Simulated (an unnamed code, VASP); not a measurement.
**Two plane-wave programs on BN**

Contents of POSCAR:

```
BN
1.0
    2.5439665234      0.0000000000      0.0000000000
   -1.2719832617      2.2031396356      0.0000000000
    0.0000000000      0.0000000000      4.2077449346
B N
2 2
Direct
    0.6666666667      0.3333333333      1.0121322696
    0.3333333333      0.6666666667      0.4874669122
    0.6666666667      0.3333333333      0.6073761348
    0.3333333333      0.6666666667      0.1430246834
```

The input INCAR.step1:

```
PREC = Accurate
ENCUT = 1460
ISMEAR = 0
SIGMA = 0.05
LREAL = False
LASPH = True
NELM = 120
NBANDS = 16
GGA = PE
ALGO = Normal
EDIFF = 1E-5
LWAVE = True
LCHARG = False
GGA_COMPAT = False
```

INCAR.step2

```
PREC = Accurate
ENCUT = 1460
EDIFF = 1E-6
ISMEAR = 0
SIGMA = 0.05
LREAL = False
LASPH = True
NELM = 120
ALGO = Normal
ISIF = 2
LWAVE = False
LCHARG = True
METAGGA = R2SCAN
LMIXTAU = True
LELF = True
LVHAR = True
NBANDS = 16
ISTART = 1
GGA_COMPAT = False
```

The input KPOINTS:

```
regular mesh
0
Gamma
  12 12 6
```

Input for the unnamed code:

```yaml
crystal:
  lattice:
    - [2.5439665234, 0.0, 0.0]
    - [-1.2719832617, 2.2031396356, 0.0]
    - [0.0, 0.0, 4.2077449346]
  atoms:
    - { symbol: B, position: [0.6666666667, 0.3333333333, 1.0121322696] }
    - { symbol: B, position: [0.3333333333, 0.6666666667, 0.4874669122] }
    - { symbol: "N", position: [0.6666666667, 0.3333333333, 0.6073761348] }
    - { symbol: "N", position: [0.3333333333, 0.6666666667, 0.1430246834] }
basis:
  ecutwfc: 500
kpoints:
  mp_grid: { grid: [12, 12, 6] }
hamiltonian:
  xc: r2scan
scf:
  occupations: { method: gaussian, width: 0.05 }
output:
  forces: true
  stress: true
  eigenvalues: true
```

Change from the starting cell: mode 8 (973.5 1/cm) frozen in, largest displacement +0.075 Å.

Alike in both runs: task single point; functional r2SCAN; k mesh 12 × 12 × 6; occupations gaussian, width 0.05 eV; no spin polarisation.

```csv
,VASP,unnamed code
version,VASP 6.6.1,unnamed code
potentials or method,"VASP PAW PBE potentials, release 64 (B_h, N_h)","scalar-relativistic, plane waves, PAW"
plane-wave cutoff (eV),1460,500
valence electrons in the cell,16,16
```

VASP gave:

| Item | Value |
| --- | --- |
| gap on the k mesh at the Fermi level (eV) | 5.64 |
| least direct gap on the mesh (eV) | 8.77 |
| pressure (GPa) | 5.1 |
| traceless stress, the component that is largest in VASP (GPa) | 9.77 |
| rms of the force components (eV/Å) | 1.833 |

What did the unnamed code give for the same quantities?

gap on the k mesh at the Fermi level (eV): 5.66; least direct gap on the mesh (eV): 8.77; pressure (GPa): 5.6; traceless stress, the component that is largest in VASP (GPa): 9.69; rms of the force components (eV/Å): 1.832.

VASP's potentials were made for PBE, not for r2SCAN. Atom by atom the forces differ by 0.002 eV/Å (rms over components). With one functional, cell and mesh, what is left measures potentials, basis and numerics.

Cost of the runs:

|  | unnamed code | VASP |
| --- | --- | --- |
| wall time | 1.6 s | not given |
| run on | 2 threads | 1 core |
| processor | Intel Xeon 6975P-C (Granite Rapids) | Intel Xeon Platinum 8259CL (Skylake/Cascade Lake) |
| launch command | `dft run input.yaml --threads 2 --pin off --max-ram 5120MiB --backend cpu --events-out ev --progress --plain --runs-dir out` | `mpirun -np 1 vasp_std > vasp.out` |

Each time is that of a single run on a host shared with other jobs, which can slow it. A time includes anything else that the run computed. The unnamed code was a development build. These times show the scale of the cost.
